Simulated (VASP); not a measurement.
# LaAl3N2 (P-6m2) in VASP: relaxation of cell and atoms with PBE

Aim: the relaxation of cell and atoms of LaAl3N2 with PBE.

Everything below comes from runs of VASP 6.6.1. Logs are shortened: lines on timing, memory, paths and dates and some standing lists are left out, and cuts for length are marked.

### 1 The cell of the first run

Symmetry: P-6m2, No. 187, hexagonal system. Conventional cell: a = 3.997 Å, b = 3.997 Å, c = 7.337 Å, α = 90.00°, β = 90.00°, γ = 120.00°. La (site symmetry -6m2) has 6 Al at 2.31 Å and 6 N at 2.96 Å within 3.1 Å. Within 2.4 Å of Al (site symmetry -6m2) lie 2 N at 1.85 Å and 3 Al at 2.31 Å and 3 La at 2.31 Å. Al (site symmetry -6m2) has 2 N at 1.82 Å within 2.4 Å. Al (site symmetry -6m2) has 3 La at 2.31 Å and 3 Al at 2.31 Å and 6 N at 2.96 Å within 3.1 Å. Within 2.4 Å of N (site symmetry 3m) lie 2 Al at 1.82 to 1.85 Å.

The cell was generated, and may not be a known phase.

### 2 Relaxation of cell and atoms, PBE

File INCAR:

```
SYSTEM = LaAl3N2
PREC = Accurate
ENCUT = 600
EDIFF = 1E-7
ISMEAR = 0
SIGMA = 0.2
LREAL = .False.
LASPH = .True.
NELM = 200
ALGO = Normal
ISIF = 3
LWAVE = .False.
LCHARG = .False.
GGA = PE
IBRION = 2
NSW = 36
EDIFFG = -0.08
GGA_COMPAT = .False.
NELMIN = 4
LMAXMIX = 6
```

File KPOINTS:

```
Automatic mesh
0
Gamma
  5 5 2
  0 0 0
```

File POSCAR:

```
LaAl3N2
1.0
    3.9974038000      0.0000000000      0.0000000000
   -1.9987019000      3.4618532400      0.0000000000
    0.0000000000      0.0000000000      7.3372327800
La Al N
1 3 2
Direct
    0.3333333300      0.6666666700      0.5000000000
    0.6666666700      0.3333333300      0.5000000000
    0.6666666700      0.3333333300      0.0000000000
    0.0000000000      0.0000000000      0.5000000000
    0.6666666700      0.3333333300      0.2484744600
    0.6666666700      0.3333333300      0.7515255400
```

Potentials or basis: VASP PAW PBE potentials, release 64 (La, Al, N).

Run with:

```
$ cat potpaw_PBE.64/La/POTCAR potpaw_PBE.64/Al/POTCAR potpaw_PBE.64/N/POTCAR > POTCAR
$ mpirun -np 1 vasp_std > vasp.out
```

OUTCAR:

```text
SYSTEM = LaAl3N2
   PREC = Accurate
   ENCUT = 600
   EDIFF = 1E-7
   ISMEAR = 0
   LREAL = .False.
   LASPH = .True.
   NELM = 200
   ISIF = 3
   GGA = PE
   IBRION = 2
   NSW = 36
   EDIFFG = -0.08
   NELMIN = 4

 ion  position               nearest neighbor table
   1  0.333  0.667  0.500-   4 2.31   2 2.31   2 2.31   4 2.31   4 2.31   2 2.31
   2  0.667  0.333  0.500-   5 1.85   6 1.85   4 2.31   1 2.31   1 2.31   4 2.31   4 2.31   1 2.31

   3  0.667  0.333  0.000-   5 1.82   6 1.82
   4  0.000  0.000  0.500-   1 2.31   2 2.31   2 2.31   1 2.31   2 2.31   1 2.31
   5  0.667  0.333  0.248-   3 1.82   2 1.85
   6  0.667  0.333  0.752-   3 1.82   2 1.85

  LATTYP: Found a hexagonal cell.
 ALAT       =     3.9974038000
 C/A-ratio  =     1.8354995260

  Lattice vectors:

 A1 = (   3.9974038000,   0.0000000000,   0.0000000000)
 A2 = (  -1.9987019000,   3.4618532400,   0.0000000000)
 A3 = (   0.0000000000,   0.0000000000,   7.3372327800)

Analysis of symmetry for initial positions (statically):
=====================================================================
 Subroutine PRICEL returns:
 Original cell was already a primitive cell.

 Routine SETGRP: Setting up the symmetry group for a
 hexagonal supercell.

 Subroutine GETGRP returns: Found 12 space group operations
 (whereof 12 operations were pure point group operations)
 out of a pool of 24 trial point group operations.

The static configuration has the point symmetry D_3h.

Analysis of symmetry for dynamics (positions and initial velocities):
=====================================================================
 Subroutine PRICEL returns:
 Original cell was already a primitive cell.

 Routine SETGRP: Setting up the symmetry group for a
 hexagonal supercell.

 Subroutine GETGRP returns: Found 12 space group operations
 (whereof 12 operations were pure point group operations)
 out of a pool of 24 trial point group operations.

The dynamic configuration has the point symmetry D_3h.

 Subroutine INISYM returns: Found 12 space group operations
 (whereof 12 operations are pure point group operations),
 and found     1 'primitive' translations

----------------------------------------------------------------------------------------

                                     Primitive cell

  volume of cell :     101.5357

  direct lattice vectors                    reciprocal lattice vectors
     3.997403800  0.000000000  0.000000000     0.250162368  0.144431310  0.000000000
    -1.998701900  3.461853240  0.000000000     0.000000000  0.288862621  0.000000000
     0.000000000  0.000000000  7.337232780     0.000000000  0.000000000  0.136291165

  length of vectors
     3.997403800  3.997403800  7.337232780     0.288862621  0.288862621  0.136291165

  position of ions in fractional coordinates (direct lattice)
     0.333333330  0.666666670  0.500000000
     0.666666670  0.333333330  0.500000000
     0.666666670  0.333333330  0.000000000
     0.000000000  0.000000000  0.500000000
     0.666666670  0.333333330  0.248474460
     0.666666670  0.333333330  0.751525540

  ion indices of the primitive-cell ions
   primitive index   ion index
                 1           1
                 2           2
                 3           3
                 4           4
                 5           5
                 6           6

----------------------------------------------------------------------------------------

 KPOINTS: Automatic mesh

Automatic generation of k-mesh.
 Grid dimensions read from file:
 generate k-points for:    5    5    2

 Generating k-lattice:

  Cartesian coordinates                     Fractional coordinates (reciprocal lattice)
     0.050032474  0.028886262  0.000000000     0.200000000  0.000000000  0.000000000
     0.000000000  0.057772524  0.000000000     0.000000000  0.200000000  0.000000000
     0.000000000  0.000000000  0.068145582     0.000000000  0.000000000  0.500000000

  Length of vectors
     0.057772524  0.057772524  0.068145582

  Shift w.r.t. Gamma in fractional coordinates (k-lattice)
     0.000000000  0.000000000  0.000000000

 Subroutine IBZKPT returns following result:
 ===========================================

 Found     10 irreducible k-points:

 Following reciprocal coordinates:
            Coordinates               Weight
  0.000000  0.000000  0.000000      1.000000
  0.200000  0.000000  0.000000      6.000000
  0.400000  0.000000  0.000000      6.000000
  0.200000  0.200000  0.000000      6.000000
  0.400000  0.200000  0.000000      6.000000
  0.000000  0.000000  0.500000      1.000000
  0.200000  0.000000  0.500000      6.000000
  0.400000  0.000000  0.500000      6.000000
  0.200000  0.200000  0.500000      6.000000
  0.400000  0.200000  0.500000      6.000000
   k-points           NKPTS =     10   k-points in BZ     NKDIM =     10   number of bands    NBANDS=     19
   number of dos      NEDOS =    301   number of ions     NIONS =      6
   total plane-waves  NPLWV =  61440
   dimension x,y,z NGX =    32 NGY =   32 NGZ =   60
   dimension x,y,z NGXF=    64 NGYF=   64 NGZF=  120
   ions per type =               1   3   2
   NGX,Y,Z   is equivalent  to a cutoff of  13.31, 13.31, 13.59 a.u.
   NGXF,Y,Z  is equivalent  to a cutoff of  26.62, 26.62, 27.19 a.u.
 SYSTEM =  LaAl3N2
   PREC   = accura    normal or accurate (medium, high low for compatibility)
   ISTART =      0    job   : 0-new  1-cont  2-samecut
   ICHARG =      2    charge: 1-file 2-atom 10-const
   ISPIN  =      1    spin polarized calculation?
   LNONCOLLINEAR =      F non collinear calculations
   LSORBIT =      F    spin-orbit coupling
   LASPH  =      T    aspherical Exc in radial PAW
   ENCUT  =  600.0 eV  44.10 Ry    6.64 a.u.   7.98  7.98 14.65*2*pi/ulx,y,z
   NELM   =    200;   NELMIN=  4; NELMDL= -5     # of ELM steps
   EDIFF  = 0.1E-06   stopping-criterion for ELM
   LREAL  =      F    real-space projection
   EDIFFG = -.8E-01   stopping-criterion for IOM
   NSW    =     36    number of steps for IOM
   IBRION =      2    ionic relax: 0-MD 1-quasi-New 2-CG
   NFREE  =      1    steps in history (QN), initial steepest desc. (CG)
   ISIF   =      3    stress and relaxation
   ISYM   =      2    0-nonsym 1-usesym 2-fastsym
   POTIM  = 0.5000    time-step for ionic-motion
   TEBEG  =    0.0;   TEEND  =   0.0 temperature during run
   PSTRESS=    0.0 pullay stress
   NELECT =      30.0000    total number of electrons
   NUPDOWN=      -1.0000    fix difference up-down
   EMIN   =  10.00;   EMAX   =-10.00  energy-range for DOS
   EFERMI =   0.00;   METHOD = LEGACY
   ISMEAR =     0;   SIGMA  =   0.20  broadening in eV -4-tet -1-fermi 0-gaus
   EFERMI_NEDOS =   21; number of points for ismear=-14 and -15
   IALGO  =     38    algorithm
   IMIX   =      4    mixing-type and parameters
     AMIX     =   0.40;   BMIX     =  1.00
     AMIX_MAG =   1.60;   BMIX_MAG =  1.00
  volume/ion in A,a.u.               =      16.92       114.20
  Fermi-wavevector in a.u.,A,eV,Ry     =   1.090374  2.060509 16.176185  1.188916
  Thomas-Fermi vector in A             =   2.226597
   LORBIT       =      0    0 simple, 1 ext, 2 COOP (PROOUT), +10 PAW based schemes
   GGA     = PE    functional components
   LHFCALC =     F    Hartree Fock is set to
   AEXX    =    0.0000 exact exchange contribution
   IVDW    =     0    specifies the selected vdW correction
   LEPSILON=     F    determine dielectric tensor
   LRPA    =     F    only Hartree local field effects (RPA)
 conjugate gradient relaxation of ions
 non-spin polarized calculation
 Gauss-broadening in eV      SIGMA  =   0.20
  energy-cutoff  :      600.00
  volume of cell :      101.54
 maximum number of plane-waves:      3404
 NGX is ok and might be reduce to    32

--------------------------------------- Ionic step        1  -------------------------------------------

 number of electron      30.0000000 magnetization

 Free energy of the ion-electron system (eV)
  ---------------------------------------------------
  ext. energy  EPLUGINS =         0.00000000
  ---------------------------------------------------
  free energy    TOTEN  =       -20.05764791 eV

  energy without entropy =      -20.00358868  energy(sigma->0) =      -20.03061829

 E-fermi :   6.5126     XC(G=0):  -9.5359

 val. band max:        6.3473853225   @ k =   0.4000   0.0000   0.5000
 cond. band min:       6.5561986279   @ k =   0.4000   0.0000   0.5000
 fundamental gap:      0.2088133054
 Fermi energy:         6.5126273213

 k-point     1 :       0.0000    0.0000    0.0000
  band No.  band energies     occupation
      1     -26.0308      2.00000
      2     -10.7560      2.00000
      3     -10.7560      2.00000
      4     -10.0266      2.00000
      5      -7.8852      2.00000
      6      -6.7616      2.00000
[... 11 lines left out ...]
     18       8.3716      0.00000
     19       8.7836      0.00000
[... 498 lines left out ...]
 POSITION                                       TOTAL-FORCE (eV/Angst)
 -----------------------------------------------------------------------------------
     -0.00000      3.00205      3.52191         0.000000      0.000000      0.000000
      2.59985      1.50102      3.52191         0.000000     -0.000000      0.000000
      2.59985      1.50102      0.00000         0.000000     -0.000000      0.000000
      0.00000     -0.00000      3.52191         0.000000     -0.000000      0.000000
      2.59985      1.50102      1.72967        -0.000000      0.000000      0.044563
      2.59985      1.50102      5.31414        -0.000000      0.000000     -0.044563
 -----------------------------------------------------------------------------------
    total drift:                               -0.000014      0.000008     -0.000000

  FREE ENERGIE OF THE ION-ELECTRON SYSTEM (eV)
  ---------------------------------------------------
  free  energy   TOTEN  =       -30.1780739827 eV

  energy  without entropy=      -30.1038636389  energy(sigma->0) =      -30.14096881

--------------------------------------- Ionic step        9  -------------------------------------------

 number of electron      29.9999999 magnetization

 Free energy of the ion-electron system (eV)
  ---------------------------------------------------
  ext. energy  EPLUGINS =         0.00000000
  ---------------------------------------------------
  free energy    TOTEN  =       -30.18116443 eV

  energy without entropy =      -30.10530684  energy(sigma->0) =      -30.14323564

 E-fermi :   3.2935     XC(G=0):  -7.6372

 val. band max:        3.2902152040   @ k =   0.4000   0.0000   0.5000
 cond. band min:       3.3707253023   @ k =   0.4000   0.0000   0.5000
 fundamental gap:      0.0805100982
 Fermi energy:         3.2935404346

 k-point     1 :       0.0000    0.0000    0.0000
  band No.  band energies     occupation
      1     -30.0483      2.00000
      2     -13.8926      2.00000
      3     -13.8136      2.00000
      4     -13.8136      2.00000
      5     -11.0890      2.00000
      6     -10.4688      2.00000
[... 11 lines left out ...]
     18       4.1318      0.00000
     19       4.6700      0.00000
[... 218 lines left out ...]
 POSITION                                       TOTAL-FORCE (eV/Angst)
 -----------------------------------------------------------------------------------
     -0.00000      3.01290      3.51087         0.000000     -0.000000      0.000000
      2.60925      1.50645      3.51087        -0.000000     -0.000000      0.000000
      2.60925      1.50645      0.00000        -0.000000     -0.000000      0.000000
     -2.60925      4.51935      3.51087        -0.000000     -0.000000      0.000000
      2.60925      1.50645      1.72745        -0.000000      0.000000     -0.043620
      2.60925      1.50645      5.29429         0.000000      0.000000      0.043620
 -----------------------------------------------------------------------------------
    total drift:                               -0.000014      0.000008     -0.000000

  FREE ENERGIE OF THE ION-ELECTRON SYSTEM (eV)
  ---------------------------------------------------
  free  energy   TOTEN  =       -30.1811644318 eV

  energy  without entropy=      -30.1053068390  energy(sigma->0) =      -30.14323564

 reached required accuracy - stopping structural energy minimisation
```

Run time: 6.1 min. Hardware: 1 thread of Intel Xeon 8481C, shared host; peak memory 0.27 GiB.

What came out:

```
Free energy                           : -30.1812 eV
Relaxed volume                        : 27.60 Å³/atom
Relaxed cell                          : a = 5.218 Å, b = 5.218 Å, c = 7.022 Å, α = 90.00°, β = 90.00°, γ = 120.00°
Space group after relaxing (to 0.1 Å) : P-6m2 (No. 187)
Energy gained by relaxing             : 1687.3 meV/atom
Ionic steps                           : 9
Pressure after relaxing               : 0.2 GPa
Largest force after relaxing          : 0.044 eV/Å
Band gap on the k mesh                : zero (bands 15 and 16 overlap by 0.54 eV)
```

Forces on the atoms (eV/Å):
```
La   0.000  0.000  0.000
Al   0.000  0.000  0.000
Al   0.000  0.000  0.000
Al   0.000  0.000  0.000
N    0.000  0.000 -0.044
N    0.000  0.000  0.044
```

The path:
```tsv
step	energy change (eV)	largest force (eV/Å)	pressure (GPa)	volume (Å³)
1	0.0000	1.0957	43.66	101.54
2	-9.8724	2.0695	-1.04	177.76
3	-10.0404	0.7744	2.22	157.89
4	-10.0903	1.2047	0.86	164.75
5	-10.0904	1.1169	1.11	163.38
6	-10.0582	1.3405	-1.02	167.40
7	-10.1204	0.0246	0.15	164.96
8	-10.1204	0.0446	0.16	164.93
9	-10.1235	0.0436	0.19	165.60
```

Final structure:
```
La Al N
1.0
     5.21850    0.00000    0.00000
    -2.60925    4.51935    0.00000
     0.00000    0.00000    7.02174
La Al N
1 3 2
Cartesian
  0.0000 3.0129 3.5109
  2.6092 1.5065 3.5109
  2.6092 1.5065 0.0000
  -2.6092 4.5193 3.5109
  2.6092 1.5065 1.7274
  2.6092 1.5065 5.2943
```

Caveat: the k points lie up to 0.45 Å⁻¹ apart in the final cell, too coarse for converged energies and pressures of a metal; the volume moved by over 15 % at a fixed basis, so the end points are rough; spin-orbit coupling is left out, which moves the levels of the heavy elements; the relaxation stopped at a loose force limit of 0.08 eV/Å, so its end isn't a converged minimum.

The gap in the log of VASP goes by the Fermi energy; the results here count the filled bands.